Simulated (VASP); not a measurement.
**GaCo: vibrations by perturbation theory with PBE**

The system is GaCo.

```xyz
2
Lattice="2.8821 0.0000 0.0000 0.0000 2.8821 0.0000 0.0000 0.0000 2.8821" Properties=species:S:1:pos:R:3 pbc="T T T"
Ga    1.4410    1.4410    1.4410
Co    0.0000    0.0000    0.0000
```

```
Program                : VASP 6.6.1
Task                   : vibrations by perturbation theory
Functional             : PBE
Potentials or basis    : VASP PAW PBE potentials, release 64 (Ga_d, Co)
Cutoff                 : 520 eV
k mesh                 : 20 × 20 × 20
Occupations            : gaussian, width 0.2 eV
Spin                   : no spin polarisation
Dipole correction      : no
Further INCAR settings : ALGO = Normal; EDIFF = 1e-08; NBANDS = 18; IBRION = 8; NSW = 1
```

```
Highest phonon frequency at Γ : 229 cm⁻¹
```

Phonon frequencies in cm⁻¹ (negative: imaginary):
| q point | frequencies |
| --- | --- |
| (0.000, 0.000, 0.000) | 0 0 0 229 229 229 |

It took 5.3 min on 1 thread of Intel(R) Xeon(R) 6975P-C (Granite Rapids) (shared host), peak memory 0.72 GiB.

Caveat: the run has no spin polarisation. Spin polarisation is off, so any magnetic state and its effect on volume and gap are missing.
